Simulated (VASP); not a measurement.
# SiO2 (P1) in VASP: relaxation of cell and atoms with PBE

Aim: the relaxation of cell and atoms of SiO2 with PBE.

All numbers are computed with VASP 6.6.1; they aren't measurements. Logs are shortened: lines on timing, memory, paths and dates and some standing lists are left out, and cuts for length are marked.

### 1 The cell of the first run

The typed cell holds 12 atoms: a = 4.912 Å, b = 5.026 Å, c = 5.014 Å, α = 88.09°, β = 91.23°, γ = 119.48°.

### 2 Relaxation of cell and atoms, PBE

Input file INCAR:

```
  PREC = Accurate
  ENCUT = 600
  EDIFF = 1E-6
  ISMEAR = 0
  SIGMA = 0.1
  LREAL = False
  LASPH = True
  NELM = 60
  ALGO = Normal
  ISIF = 3
  LWAVE = False
  LCHARG = False
  GGA = PE
  IBRION = 2
  NSW = 80
  EDIFFG = -0.025
```

Input file KPOINTS:

```
regular mesh
0
Gamma
  4 4 4
```

Input file POSCAR:

```
SiO2
1.0
    1.7684607001     -1.6941022292     -4.2584996075
    1.7514708919     -1.8692253992      4.3239528727
   -3.5234878286     -3.5668838650      0.0795178295
Si O
4 8
Direct
    0.9843176087     -0.0274059253      1.0391269608
    0.4665913678      0.5325399457      0.4650998923
    0.4558975801     -0.0094933492      0.7772219240
    0.0356451182      0.5794731614      0.2645052300
    0.1502321252      0.7414840572      0.0186850337
    0.7253854654      0.2743523106      0.4876184963
    0.3229605465      0.2032896190      0.7114337884
    0.7687456230      0.7008531363      0.2208651731
    0.7335225339      0.8181475062      0.7441243738
    0.2518977903      0.3038699900      0.2511091485
    0.2972949288      0.6729880633      0.5166360874
    0.8075093121      0.2099014848      1.0035738917
```

Potentials or basis: VASP PAW PBE potentials, release 64 (Si, O).

On the command line:

```bash
$ cat potpaw_PBE.64/Si/POTCAR potpaw_PBE.64/O/POTCAR > POTCAR
$ mpirun -np 1 vasp_std > vasp.out
```

OUTCAR:

```text
PREC = Accurate
   ENCUT = 600
   EDIFF = 1E-6
   ISMEAR = 0
   LREAL = False
   LASPH = True
   NELM = 60
   ISIF = 3
   GGA = PE
   IBRION = 2
   NSW = 80
   EDIFFG = -0.025

 ion  position               nearest neighbor table
   1  0.984  0.973  0.039-   8 1.53   5 1.72  12 1.79   9 1.83  10 1.88   7 2.21   4 2.36   3 2.65
                             3 2.92
   2  0.467  0.533  0.465-  11 1.36  10 1.56   8 1.79   7 1.87   9 1.99   6 2.22   4 2.44   3 2.85
                             4 2.89   3 3.07
   3  0.456  0.991  0.777-   7 1.53   5 1.85  12 1.90  11 1.93   9 1.95   6 2.00   1 2.65   2 2.85
                             1 2.92   2 3.07
   4  0.036  0.579  0.265-   5 1.42  11 1.69   8 1.70   6 1.89  12 2.11  10 2.12   1 2.36   2 2.44
                             2 2.89
   5  0.150  0.741  0.019-   4 1.42   1 1.72   3 1.85
   6  0.725  0.274  0.488-   4 1.89   3 2.00   2 2.22
   7  0.323  0.203  0.711-   3 1.53   2 1.87   1 2.21
   8  0.769  0.701  0.221-   1 1.53   4 1.70   2 1.79
   9  0.734  0.818  0.744-   1 1.83   3 1.95   2 1.99
  10  0.252  0.304  0.251-   2 1.56   1 1.88   4 2.12
  11  0.297  0.673  0.517-   2 1.36   4 1.69   3 1.93
  12  0.808  0.210  0.004-   1 1.79   3 1.90   4 2.11

  LATTYP: Found a triclinic cell.
 ALAT       =     5.0257558957
 B/A-ratio  =     0.9966943041
 C/A-ratio  =     0.9977353554
 COS(alpha) =     0.0124511489
 COS(beta)  =     0.0333262244
 COS(gamma) =     0.5207102115

  Lattice vectors:

 A1 = (  -1.7514708919,   1.8692253992,  -4.3239528727)
 A2 = (  -3.5199315920,   3.5633276284,  -0.0654532652)
 A3 = (   3.5234878286,   3.5668838650,  -0.0795178295)

Analysis of symmetry for initial positions (statically):
=====================================================================
 Subroutine PRICEL returns:
 Original cell was already a primitive cell.

 Routine SETGRP: Setting up the symmetry group for a
 triclinic supercell.

 Subroutine GETGRP returns: Found  1 space group operations
 (whereof  1 operations were pure point group operations)
 out of a pool of  2 trial point group operations.

The static configuration has the point symmetry C_1 .

Analysis of symmetry for dynamics (positions and initial velocities):
=====================================================================
 Subroutine PRICEL returns:
 Original cell was already a primitive cell.

 Routine SETGRP: Setting up the symmetry group for a
 triclinic supercell.

 Subroutine GETGRP returns: Found  1 space group operations
 (whereof  1 operations were pure point group operations)
 out of a pool of  2 trial point group operations.

The dynamic configuration has the point symmetry C_1 .

 Subroutine INISYM returns: Found  1 space group operations
 (whereof  1 operations are pure point group operations),
 and found     1 'primitive' translations

----------------------------------------------------------------------------------------

                                     Primitive cell

  volume of cell :     107.7098

  direct lattice vectors                    reciprocal lattice vectors
     1.768460700 -1.694102229 -4.258499608     0.141810645 -0.142741548 -0.119148695
     1.751470892 -1.869225399  4.323952873     0.142273777 -0.138001767  0.113982559
    -3.523487829 -3.566883865  0.079517829    -0.141911962 -0.140241409 -0.003142526

  length of vectors
     4.912459111  5.025755896  5.014374345     0.233841442  0.228644569  0.199540805

  position of ions in fractional coordinates (direct lattice)
     0.984317609  0.972594075  0.039126961
     0.466591368  0.532539946  0.465099892
     0.455897580  0.990506651  0.777221924
     0.035645118  0.579473161  0.264505230
     0.150232125  0.741484057  0.018685034
     0.725385465  0.274352311  0.487618496
     0.322960546  0.203289619  0.711433788
     0.768745623  0.700853136  0.220865173
     0.733522534  0.818147506  0.744124374
     0.251897790  0.303869990  0.251109148
     0.297294929  0.672988063  0.516636087
     0.807509312  0.209901485  0.003573892

  ion indices of the primitive-cell ions
   primitive index   ion index
                 1           1
                 2           2
                 3           3
                 4           4
                 5           5
                 6           6
                 7           7
                 8           8
                 9           9
                10          10
                11          11
                12          12

----------------------------------------------------------------------------------------

 KPOINTS: regular mesh

Automatic generation of k-mesh.
 Grid dimensions read from file:
 generate k-points for:    4    4    4

 Generating k-lattice:

  Cartesian coordinates                     Fractional coordinates (reciprocal lattice)
     0.035452661 -0.035685387 -0.029787174     0.250000000  0.000000000 -0.000000000
     0.035568444 -0.034500442  0.028495640     0.000000000  0.250000000  0.000000000
    -0.035477990 -0.035060352 -0.000785631    -0.000000000 -0.000000000  0.250000000

  Length of vectors
     0.058460361  0.057161142  0.049885201

  Shift w.r.t. Gamma in fractional coordinates (k-lattice)
     0.000000000  0.000000000  0.000000000

 Subroutine IBZKPT returns following result:
 ===========================================

 Found     36 irreducible k-points:

 Following reciprocal coordinates:
            Coordinates               Weight
  0.000000  0.000000  0.000000      1.000000
  0.250000 -0.000000 -0.000000      2.000000
  0.500000 -0.000000 -0.000000      1.000000
 -0.000000  0.250000 -0.000000      2.000000
  0.250000  0.250000  0.000000      2.000000
  0.500000  0.250000  0.000000      2.000000
[... 16 lines left out ...]
  0.000000 -0.250000  0.250000      2.000000
  0.250000 -0.250000  0.250000      2.000000
 [... further k-points ...]
   k-points           NKPTS =     36   k-points in BZ     NKDIM =     36   number of bands    NBANDS=     39
   number of dos      NEDOS =    301   number of ions     NIONS =     12
   total plane-waves  NPLWV =  64000
   dimension x,y,z NGX =    40 NGY =   40 NGZ =   40
   dimension x,y,z NGXF=    80 NGYF=   80 NGZF=   80
   ions per type =               4   8
   NGX,Y,Z   is equivalent  to a cutoff of  13.54, 13.23, 13.26 a.u.
   NGXF,Y,Z  is equivalent  to a cutoff of  27.07, 26.46, 26.52 a.u.
 SYSTEM =  unknown system
   PREC   = accura    normal or accurate (medium, high low for compatibility)
   ISTART =      0    job   : 0-new  1-cont  2-samecut
   ICHARG =      2    charge: 1-file 2-atom 10-const
   ISPIN  =      1    spin polarized calculation?
   LNONCOLLINEAR =      F non collinear calculations
   LSORBIT =      F    spin-orbit coupling
   LASPH  =      T    aspherical Exc in radial PAW
   ENCUT  =  600.0 eV  44.10 Ry    6.64 a.u.   9.81 10.04 10.01*2*pi/ulx,y,z
   NELM   =     60;   NELMIN=  2; NELMDL= -5     # of ELM steps
   EDIFF  = 0.1E-05   stopping-criterion for ELM
   LREAL  =      F    real-space projection
   EDIFFG = -.3E-01   stopping-criterion for IOM
   NSW    =     80    number of steps for IOM
   IBRION =      2    ionic relax: 0-MD 1-quasi-New 2-CG
   NFREE  =      1    steps in history (QN), initial steepest desc. (CG)
   ISIF   =      3    stress and relaxation
   ISYM   =      2    0-nonsym 1-usesym 2-fastsym
   POTIM  = 0.5000    time-step for ionic-motion
   TEBEG  =    0.0;   TEEND  =   0.0 temperature during run
   PSTRESS=    0.0 pullay stress
   NELECT =      64.0000    total number of electrons
   NUPDOWN=      -1.0000    fix difference up-down
   EMIN   =  10.00;   EMAX   =-10.00  energy-range for DOS
   EFERMI =   0.00;   METHOD = LEGACY
   ISMEAR =     0;   SIGMA  =   0.10  broadening in eV -4-tet -1-fermi 0-gaus
   EFERMI_NEDOS =   21; number of points for ismear=-14 and -15
   IALGO  =     38    algorithm
   IMIX   =      4    mixing-type and parameters
     AMIX     =   0.40;   BMIX     =  1.00
     AMIX_MAG =   1.60;   BMIX_MAG =  1.00
  volume/ion in A,a.u.               =       8.98        60.57
  Fermi-wavevector in a.u.,A,eV,Ry     =   1.376310  2.600849 25.772566  1.894230
  Thomas-Fermi vector in A             =   2.501567
   LORBIT       =      0    0 simple, 1 ext, 2 COOP (PROOUT), +10 PAW based schemes
   GGA     = PE    functional components
   LHFCALC =     F    Hartree Fock is set to
   AEXX    =    0.0000 exact exchange contribution
   IVDW    =     0    specifies the selected vdW correction
   LEPSILON=     F    determine dielectric tensor
   LRPA    =     F    only Hartree local field effects (RPA)
 conjugate gradient relaxation of ions
 non-spin polarized calculation
 Gauss-broadening in eV      SIGMA  =   0.10
  energy-cutoff  :      600.00
  volume of cell :      107.71
 maximum number of plane-waves:      3612
   NGX = 19   NGY = 21   NGZ = 21

--------------------------------------- Ionic step        1  -------------------------------------------

 number of electron      64.0000002 magnetization

 Free energy of the ion-electron system (eV)
  ---------------------------------------------------
  ext. energy  EPLUGINS =         0.00000000
  ---------------------------------------------------
  free energy    TOTEN  =       -79.69198056 eV

  energy without entropy =      -79.69198056  energy(sigma->0) =      -79.69198056

------------------------ aborting loop because EDIFF is reached ----------------------------------------

  FORCE on cell =-STRESS in cart. coord.  units (eV):
  Direction    XX          YY          ZZ          XY          YZ          ZX
  --------------------------------------------------------------------------------------
  -------------------------------------------------------------------------------------
  Total       26.3239017      3.2396348     37.4120706      7.4147090      3.7946425     -4.2254057
  in kB      391.5664614     48.1893735    556.5023089    110.2933530     56.4450804    -62.8526569
  external PRESSURE =     332.0860479 kB  Pullay stress =       0.0000000 kB
[... 33 lines left out ...]
--------------------------------------- Ionic step        2  -------------------------------------------

 number of electron      63.9999997 magnetization

 E-fermi :   4.9403     XC(G=0):  -9.9406

 val. band max:        4.9352690640   @ k =  -0.0000  -0.0000   0.2500
 cond. band min:       4.9421667300   @ k =   0.2500   0.2500   0.0000
 fundamental gap:      0.0068976660
 Fermi energy:         4.9403424184

 k-point     1 :       0.0000    0.0000    0.0000
  band No.  band energies     occupation
      1     -25.1350      2.00000
      2     -18.3639      2.00000
      3     -15.3444      2.00000
      4     -14.5354      2.00000
      5     -14.1278      2.00000
      6     -13.5778      2.00000
[... 1084 lines left out ...]
  FREE ENERGIE OF THE ION-ELECTRON SYSTEM (eV)
  ---------------------------------------------------
  free  energy   TOTEN  =       -87.0921758096 eV

  energy  without entropy=      -87.0921758096  energy(sigma->0) =      -87.09217581

[... ionic steps 4 to 19 ...]

--------------------------------------- Ionic step       20  -------------------------------------------

 number of electron      63.9999991 magnetization

------------------------ aborting loop because EDIFF is reached ----------------------------------------
[... 87 lines left out ...]
--------------------------------------- Ionic step       22  -------------------------------------------

 number of electron      63.9999990 magnetization

 Free energy of the ion-electron system (eV)
  ---------------------------------------------------
  ext. energy  EPLUGINS =         0.00000000
  ---------------------------------------------------
  free energy    TOTEN  =       -92.10963687 eV

  energy without entropy =      -92.10963687  energy(sigma->0) =      -92.10963687

 E-fermi :   6.2050     XC(G=0): -11.3778

 val. band max:        5.6714166321   @ k =  -0.0000  -0.0000   0.2500
 cond. band min:      11.4888278821   @ k =   0.0000   0.0000   0.0000
 fundamental gap:      5.8174112499
 Fermi energy:         6.2049522500

 k-point     1 :       0.0000    0.0000    0.0000
  band No.  band energies     occupation
      1     -15.6198      2.00000
      2     -12.9430      2.00000
      3     -12.9428      2.00000
      4     -12.7586      2.00000
      5     -12.6706      2.00000
      6     -12.6705      2.00000
[... 1038 lines left out ...]
  FREE ENERGIE OF THE ION-ELECTRON SYSTEM (eV)
  ---------------------------------------------------
  free  energy   TOTEN  =       -92.1096368743 eV

  energy  without entropy=      -92.1096368743  energy(sigma->0) =      -92.10963687

 reached required accuracy - stopping structural energy minimisation
```

Wall time 29 min (1 thread of Intel Xeon Platinum 8375C at 2.90GHz (Ice Lake), shared host); peak memory 0.34 GiB.

What came out:

```
Free energy                            : -92.1096 eV
Relaxed volume                         : 8.82 Å³/atom
Relaxed cell                           : a = 4.939 Å, b = 4.939 Å, c = 4.983 Å, α = 90.00°, β = 90.02°, γ = 119.42°
Space group after relaxing (to 0.05 Å) : I4_1/amd (No. 141)
Energy gained by relaxing              : 1034.8 meV/atom
Ionic steps                            : 22
Pressure after relaxing                : 0.0 GPa
Largest force after relaxing           : 0.024 eV/Å
Band gap on the k mesh                 : 5.82 eV, indirect (least direct gap 5.89 eV)
```

Forces in eV/Å, atoms in the order of the input:
```
Si  -0.014  0.009  0.008
Si  -0.001  0.002  0.012
Si   0.004 -0.009 -0.009
Si   0.003  0.005 -0.005
O    0.003  0.014  0.001
O   -0.008 -0.015 -0.004
O    0.016 -0.019  0.000
O    0.007  0.003 -0.002
O    0.008 -0.003 -0.010
O   -0.017  0.003  0.013
O    0.017  0.007 -0.013
O   -0.017  0.002  0.008
```

Step by step:
```csv
step,energy change (eV),largest force (eV/Å),pressure (GPa),volume (Å³)
1,0.0000,24.6040,33.21,107.71
2,50.5055,162.0917,84.90,138.64
3,-7.4002,9.5820,-9.76,117.97
4,-8.4012,6.7344,-10.49,116.27
5,-9.2247,5.1416,-8.08,113.11
6,-10.9910,4.3213,-0.23,108.15
7,-11.1723,3.1765,-4.37,109.34
8,-11.9272,2.7536,5.62,104.71
9,-12.0169,1.8725,2.03,105.82
10,-12.3164,0.9615,-0.89,106.20
11,-12.3173,0.8662,-0.80,106.18
12,-12.3838,0.5388,0.38,105.73
13,-12.3845,0.5032,0.25,105.77
14,-12.4067,0.2079,0.16,105.82
15,-12.4070,0.2069,0.15,105.82
16,-12.4135,0.1137,-0.15,105.93
17,-12.4140,0.1470,-0.24,105.97
18,-12.4163,0.0905,0.11,105.85
19,-12.4163,0.0877,0.11,105.86
20,-12.4173,0.0437,-0.01,105.88
21,-12.4173,0.0513,-0.02,105.89
22,-12.4177,0.0245,-0.01,105.88
```

Final structure:
```
Si O
1.0
     1.76235   -1.76319   -4.26352
     1.76046   -1.76063    4.26601
    -3.52493   -3.52142    0.00137
Si O
4 8
Direct
  0.00044 0.00051 0.00001
  0.49991 0.49966 0.50002
  0.49973 0.99957 0.74998
  0.00005 0.50035 0.25005
  0.20862 0.79326 0.00114
  0.70693 0.29122 0.49894
  0.29154 0.20676 0.74920
  0.79264 0.70853 0.25066
  0.70719 0.79145 0.75070
  0.20853 0.29315 0.24923
  0.29123 0.70672 0.50114
  0.79318 0.20881 0.99893
```
